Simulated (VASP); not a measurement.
# CsMg3 (P4/mmm) in VASP: relaxation of cell and atoms with PBE

Aim: the relaxation of cell and atoms of CsMg3 with PBE.

Program: VASP 6.6.1. These are calculated values, not measurements. Logs are shortened: lines on timing, memory, paths and dates and some standing lists are left out, and cuts for length are marked.

### 1 The cell of the first run

The structure is tetragonal, space group P4/mmm (No. 123). The conventional cell has a = 4.610 Å, b = 4.610 Å, c = 4.562 Å, α = 90.00°, β = 90.00°, γ = 90.00°. Within 4.3 Å of Cs (site symmetry 4/mmm) lie 12 Mg at 3.24 to 3.26 Å. Within 4.3 Å of Mg (site symmetry mmm) lie 4 Cs at 3.24 Å and 8 Mg at 3.24 to 3.26 Å. Within 4.3 Å of Mg (site symmetry 4/mmm) lie 8 Mg at 3.24 Å and 4 Cs at 3.26 Å.

### 2 Relaxation of cell and atoms, PBE

Input file INCAR:

```
SYSTEM = CsMg3
PREC = Accurate ; ENCUT = 840
EDIFF = 1E-7 ; ISMEAR = 0
SIGMA = 0.1 ; LREAL = .FALSE.
LASPH = .TRUE. ; NELM = 120
ALGO = Normal ; ISIF = 3
LWAVE = .FALSE. ; LCHARG = .FALSE.
GGA = PE ; IBRION = 2
NSW = 90 ; EDIFFG = -0.04
GGA_COMPAT = .FALSE. ; NELMIN = 4
```

Input file KPOINTS:

```
Automatic mesh
0
G
  4 4 4
  0 0 0
```

Input file POSCAR:

```
CsMg3
1.0
    4.6098143399      0.0000000000      0.0000000000
    0.0000000000      4.6098143399      0.0000000000
    0.0000000000      0.0000000000      4.5624318825
Cs Mg
1 3
Direct
    0.0000000000      0.0000000000      0.0000000000
    0.0000000000      0.5000000000      0.5000000000
    0.5000000000      0.0000000000      0.5000000000
    0.5000000000      0.5000000000      0.0000000000
```

Potentials or basis: VASP PAW PBE potentials, release 64 (Cs_sv, Mg_sv).

Command:

```
$ cat potpaw_PBE.64/Cs_sv/POTCAR potpaw_PBE.64/Mg_sv/POTCAR > POTCAR
$ mpirun -np 1 vasp_std > vasp.out
```

OUTCAR:

```text
SYSTEM = CsMg3
   PREC = Accurate
   ENCUT = 840
   EDIFF = 1E-7
   ISMEAR = 0
   LREAL = .FALSE.
   LASPH = .TRUE.
   NELM = 120
   ISIF = 3
   GGA = PE
   IBRION = 2
   NSW = 90
   EDIFFG = -0.04
   NELMIN = 4

 ion  position               nearest neighbor table
   1  0.000  0.000  0.000-
   2  0.000  0.500  0.500-
   3  0.500  0.000  0.500-
   4  0.500  0.500  0.000-

  LATTYP: Found a simple tetragonal cell.
 ALAT       =     4.6098143399
 C/A-ratio  =     0.9897213957

  Lattice vectors:

 A1 = (   4.6098143399,   0.0000000000,   0.0000000000)
 A2 = (   0.0000000000,   4.6098143399,   0.0000000000)
 A3 = (   0.0000000000,   0.0000000000,   4.5624318825)

Analysis of symmetry for initial positions (statically):
=====================================================================
 Subroutine PRICEL returns:
 Original cell was already a primitive cell.

 Routine SETGRP: Setting up the symmetry group for a
 simple tetragonal supercell.

 Subroutine GETGRP returns: Found 16 space group operations
 (whereof 16 operations were pure point group operations)
 out of a pool of 16 trial point group operations.

The static configuration has the point symmetry D_4h.

Analysis of symmetry for dynamics (positions and initial velocities):
=====================================================================
 Subroutine PRICEL returns:
 Original cell was already a primitive cell.

 Routine SETGRP: Setting up the symmetry group for a
 simple tetragonal supercell.

 Subroutine GETGRP returns: Found 16 space group operations
 (whereof 16 operations were pure point group operations)
 out of a pool of 16 trial point group operations.

The dynamic configuration has the point symmetry D_4h.

 Subroutine INISYM returns: Found 16 space group operations
 (whereof 16 operations are pure point group operations),
 and found     1 'primitive' translations

----------------------------------------------------------------------------------------

                                     Primitive cell

  volume of cell :      96.9534

  direct lattice vectors                    reciprocal lattice vectors
     4.609814340  0.000000000  0.000000000     0.216928476  0.000000000  0.000000000
[... 69 lines left out ...]
   dimension x,y,z NGXF=    96 NGYF=   96 NGZF=   96
   ions per type =               1   3
   NGX,Y,Z   is equivalent  to a cutoff of  17.31, 17.31, 17.49 a.u.
   NGXF,Y,Z  is equivalent  to a cutoff of  34.62, 34.62, 34.98 a.u.
 SYSTEM =  CsMg3
   PREC   = accura    normal or accurate (medium, high low for compatibility)
   ISTART =      0    job   : 0-new  1-cont  2-samecut
   ICHARG =      2    charge: 1-file 2-atom 10-const
   ISPIN  =      1    spin polarized calculation?
   LNONCOLLINEAR =      F non collinear calculations
   LSORBIT =      F    spin-orbit coupling
   LASPH  =      T    aspherical Exc in radial PAW
   ENCUT  =  840.0 eV  61.74 Ry    7.86 a.u.  10.89 10.89 10.78*2*pi/ulx,y,z
   NELM   =    120;   NELMIN=  4; NELMDL= -5     # of ELM steps
   EDIFF  = 0.1E-06   stopping-criterion for ELM
   LREAL  =      F    real-space projection
   EDIFFG = -.4E-01   stopping-criterion for IOM
   NSW    =     90    number of steps for IOM
   IBRION =      2    ionic relax: 0-MD 1-quasi-New 2-CG
   NFREE  =      1    steps in history (QN), initial steepest desc. (CG)
   ISIF   =      3    stress and relaxation
   ISYM   =      2    0-nonsym 1-usesym 2-fastsym
   POTIM  = 0.5000    time-step for ionic-motion
   TEBEG  =    0.0;   TEEND  =   0.0 temperature during run
   PSTRESS=    0.0 pullay stress
   NELECT =      39.0000    total number of electrons
   NUPDOWN=      -1.0000    fix difference up-down
   EMIN   =  10.00;   EMAX   =-10.00  energy-range for DOS
   EFERMI =   0.00;   METHOD = LEGACY
   ISMEAR =     0;   SIGMA  =   0.10  broadening in eV -4-tet -1-fermi 0-gaus
   EFERMI_NEDOS =   21; number of points for ismear=-14 and -15
   IALGO  =     38    algorithm
   IMIX   =      4    mixing-type and parameters
     AMIX     =   0.40;   BMIX     =  1.00
     AMIX_MAG =   1.60;   BMIX_MAG =  1.00
  volume/ion in A,a.u.               =      24.24       163.57
  Fermi-wavevector in a.u.,A,eV,Ry     =   1.208487  2.283709 19.870500  1.460441
  Thomas-Fermi vector in A             =   2.344093
   LORBIT       =      0    0 simple, 1 ext, 2 COOP (PROOUT), +10 PAW based schemes
   GGA     = PE    functional components
   LHFCALC =     F    Hartree Fock is set to
   AEXX    =    0.0000 exact exchange contribution
   IVDW    =     0    specifies the selected vdW correction
   LEPSILON=     F    determine dielectric tensor
   LRPA    =     F    only Hartree local field effects (RPA)
 conjugate gradient relaxation of ions
 non-spin polarized calculation
 Gauss-broadening in eV      SIGMA  =   0.10
  energy-cutoff  :      840.00
  volume of cell :       96.95
 maximum number of plane-waves:      5385
 NGX is ok and might be reduce to    48

--------------------------------------- Ionic step        1  -------------------------------------------

 number of electron      39.0000026 magnetization

 Free energy of the ion-electron system (eV)
  ---------------------------------------------------
  ext. energy  EPLUGINS =         0.00000000
  ---------------------------------------------------
  free energy    TOTEN  =        -2.18604378 eV

  energy without entropy =       -2.16971763  energy(sigma->0) =       -2.17788070

------------------------ aborting loop because EDIFF is reached ----------------------------------------

  FORCE on cell =-STRESS in cart. coord.  units (eV):
  Direction    XX          YY          ZZ          XY          YZ          ZX
  --------------------------------------------------------------------------------------
  -------------------------------------------------------------------------------------
  Total        7.9081763      7.9081763      7.6302180      0.0000000     -0.0000000      0.0000000
  in kB      130.6843749    130.6843749    126.0910510      0.0000000     -0.0000000      0.0000000
  external PRESSURE =     129.1532669 kB  Pullay stress =       0.0000000 kB
[... 139 lines left out ...]
--------------------------------------- Ionic step        5  -------------------------------------------

 number of electron      39.0000031 magnetization

 Free energy of the ion-electron system (eV)
  ---------------------------------------------------
  ext. energy  EPLUGINS =         0.00000000
  ---------------------------------------------------
  free energy    TOTEN  =        -3.60349906 eV

  energy without entropy =       -3.57830652  energy(sigma->0) =       -3.59090279

 E-fermi :   1.5988     XC(G=0):  -7.7165

 val. band max:        1.5895674581   @ k =   0.2500   0.2500   0.5000
 cond. band min:       1.6188766160   @ k =   0.5000   0.0000   0.2500
 fundamental gap:      0.0293091580
 Fermi energy:         1.5987652434

 k-point     1 :       0.0000    0.0000    0.0000
  band No.  band energies     occupation
      1     -75.0926      2.00000
      2     -75.0925      2.00000
      3     -75.0822      2.00000
      4     -41.8754      2.00000
      5     -41.8754      2.00000
      6     -41.8736      2.00000
[... 488 lines left out ...]
  FREE ENERGIE OF THE ION-ELECTRON SYSTEM (eV)
  ---------------------------------------------------
  free  energy   TOTEN  =        -3.6034990633 eV

  energy  without entropy=       -3.5783065223  energy(sigma->0) =       -3.59090279

 reached required accuracy - stopping structural energy minimisation
```

OSZICAR:

```text
N       E                     dE             d eps       ncg     rms          rms(c)
DAV:   1     0.480500417524E+03    0.48050E+03   -0.32029E+04   956   0.247E+03
DAV:   2     0.613560905298E+02   -0.41914E+03   -0.41622E+03   899   0.621E+02
DAV:   3     0.673620173987E+01   -0.54620E+02   -0.53940E+02  1326   0.149E+02
DAV:   4    -0.194649869031E+01   -0.86827E+01   -0.86344E+01  1114   0.576E+01
[... 69 lines left out ...]
DAV:   9    -0.360350290320E+01   -0.93172E-05   -0.55852E-05  1030   0.408E-02    0.125E-02
DAV:  10    -0.360349777277E+01    0.51304E-05   -0.13806E-05  1066   0.218E-02    0.402E-03
DAV:  11    -0.360349870454E+01   -0.93177E-06   -0.22626E-06   841   0.624E-03    0.402E-03
DAV:  12    -0.360349902952E+01   -0.32498E-06   -0.21017E-07   638   0.526E-03    0.435E-04
DAV:  13    -0.360349906330E+01   -0.33782E-07   -0.16861E-08   456   0.138E-03
   5 F= -.36034991E+01 E0= -.35909028E+01  d E =-.141746E+01
```

It took 8.7 min on 1 thread of Intel Xeon Platinum 8259CL at 2.50GHz (Skylake/Cascade Lake), shared host; peak memory 0.38 GiB.

Results:

```
Free energy                           : -3.6035 eV
Relaxed volume                        : 37.64 Å³/atom
Relaxed cell                          : a = 5.347 Å, b = 5.347 Å, c = 5.266 Å, α = 90.00°, β = 90.00°, γ = 90.00°
Space group after relaxing (to 0.1 Å) : Pm-3m (No. 221)
Energy gained by relaxing             : 354.4 meV/atom
Ionic steps                           : 5
Pressure after relaxing               : -0.1 GPa
Band gap on the k mesh                : zero (an odd number of electrons rules out a gap without spin polarisation)
```

The path:
```
step  energy change (eV)  largest force (eV/Å)  pressure (GPa)  volume (Å³)
   1              0.0000                0.0000           12.92        96.95
   2             -1.2610                0.0000            2.63       127.04
   3             -1.3917                0.0000            0.91       139.33
   4             -1.3599                0.0000           -1.00       166.26
   5             -1.4175                0.0000           -0.10       150.56
```

Final structure:
```
Cs Mg
1.0
     5.34690    0.00000    0.00000
     0.00000    5.34690    0.00000
     0.00000    0.00000    5.26630
Cs Mg
1 3
Direct
  0.00000 0.00000 0.00000
  0.00000 0.50000 0.50000
  0.50000 0.00000 0.50000
  0.50000 0.50000 0.00000
```

Caveat: the volume moved by over 15 % at a fixed basis, so the end points are rough; spin-orbit coupling is left out, which moves the levels of the heavy elements.

The gap in the log of VASP goes by the Fermi energy; the results here count the filled bands.